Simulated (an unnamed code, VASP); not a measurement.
**Two plane-wave programs on LiCl**

```
Li Cl
1.0
     3.91148    0.00226   -0.00138
    -1.95377    3.37985   -0.00061
    -0.00651   -0.00691   19.03082
Li Cl
6 6
Direct
  0.99407 0.00139 0.18792
  0.00502 0.00066 0.68732
  0.33823 0.67127 0.52026
  0.66739 0.33132 0.02092
  0.33256 0.66218 0.85344
  0.66343 0.33363 0.35338
  0.99652 0.00014 0.31303
  0.99836 0.99497 0.81264
  0.33340 0.66425 0.97941
  0.67192 0.33824 0.47915
  0.33854 0.66800 0.64601
  0.66058 0.33396 0.14651
```

Change from the starting cell: cell x1, atoms moved at random (sigma 0.15 Å) and cell strained at random (1.5 %), then relaxed without symmetry.

Alike in both runs: functional PBE; k mesh 6 × 6 × 1; occupations gaussian, width 0.1 eV; no spin polarisation.

The unnamed code relaxed the structure, and its values are those at the end. VASP's run is a single point on that final structure, the one shown.

|  | VASP | unnamed code |
| --- | --- | --- |
| version | VASP 6.6.1 | unnamed code |
| potentials or method | VASP PAW PBE potentials, release 64 (Li_sv, Cl) | scalar-relativistic, plane waves, PAW |
| plane-wave cutoff (eV) | 520 | 420 |
| valence electrons in the cell | 60 | 60 |

```tsv
	VASP	unnamed code	unnamed code less VASP
gap on the k mesh at the Fermi level (eV)	5.95	5.95	-0.006
least direct gap on the mesh (eV)	5.95	5.95	-0.006
rms of the force components (eV/Å)	0.005	0.005	+0.0001
```

Noted on VASP's run: the cutoff is under 1.25 times that of the potentials, so the pressure is a little rough.

How long it took:

|  | unnamed code | VASP |
| --- | --- | --- |
| wall time | 80 s | not given |
| run on | 1 thread | 1 core |
| processor | Arm Neoverse V2 | Intel Xeon 8259CL |
| launch command | `dft run input.yaml --threads 1 --pin off --max-ram 2560MiB --backend cpu --events-out ev --progress --plain --runs-dir out` | `mpirun -np 1 vasp_std > vasp.out` |

Each run was timed once on a host shared with other jobs, which can slow it. The unnamed code's time covers its whole relaxation, of 5 steps. The unnamed code was a development build.
